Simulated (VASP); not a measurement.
Wanted: the native input for a VASP 6.6.1 run.

```
Task                   : single point
Functional             : PBEsol
Potentials or basis    : VASP PAW PBE potentials, release 64 (Ta_pv, As)
Cutoff                 : 500 eV
k mesh                 : 10 × 10 × 4
Occupations            : gaussian, width 0.1 eV
Spin                   : no spin polarisation
Dipole correction      : no
Further INCAR settings : ALGO = Normal; EDIFF = 1e-06; NBANDS = 42
```

The structure of TaAs lies in POSCAR:

```
TaAs
1.0
    3.4287004765      0.0000000000      0.0000000000
    0.0000000000      3.4287004765      0.0000000000
    0.0000000000      0.0000000000     11.5822644257
Ta As
4 4
Direct
    0.0000000000      0.5000000000      0.7503132539
    0.5000000000      0.5000000000      0.0003132539
    0.5000000000      0.0000000000      0.2503132539
    0.0000000000      0.0000000000      0.5003132539
    0.5000000000      0.0000000000      0.8322861661
    0.0000000000      0.0000000000      0.0822861661
    0.0000000000      0.5000000000      0.3322861661
    0.5000000000      0.5000000000      0.5822861661
```

One way to write it, as run:

INCAR

```
PREC     = Accurate       # precision mode
ENCUT    = 500            # plane-wave cutoff, eV
EDIFF    = 1E-6           # SCF threshold, eV
ISMEAR   = 0              # smearing method
SIGMA    = 0.1            # smearing width, eV
LREAL    = F              # projectors in reciprocal space
LASPH    = T              # aspherical terms in the spheres
NELM     = 120            # most SCF steps
ALGO     = Normal         # electronic algorithm
ISIF     = 2              # what is computed and relaxed
LWAVE    = F              # write WAVECAR
LCHARG   = F              # write CHGCAR
GGA      = PS             # functional
NBANDS   = 42             # bands
GGA_COMPAT= F
```

KPOINTS

```
regular mesh
0
Gamma
  10 10 4
```

Potentials or basis: VASP PAW PBE potentials, release 64 (Ta_pv, As).

Run with:

```bash
$ cat potpaw_PBE.64/Ta_pv/POTCAR potpaw_PBE.64/As/POTCAR > POTCAR
$ mpirun -np 1 vasp_std > vasp.out
```

It gave:

* Pressure: 0.7 GPa
* Largest force: 0.004 eV/Å
* Band gap on the k mesh: 0.04 eV

Caveat: the PAW data sets were made with another functional, which shifts forces and pressure a little; spin-orbit coupling is left out, which moves the levels of the heavy elements.

It took 9.8 min on 1 thread of Oxide Virtual Turin-like Processor (shared host), peak memory 0.38 GiB.
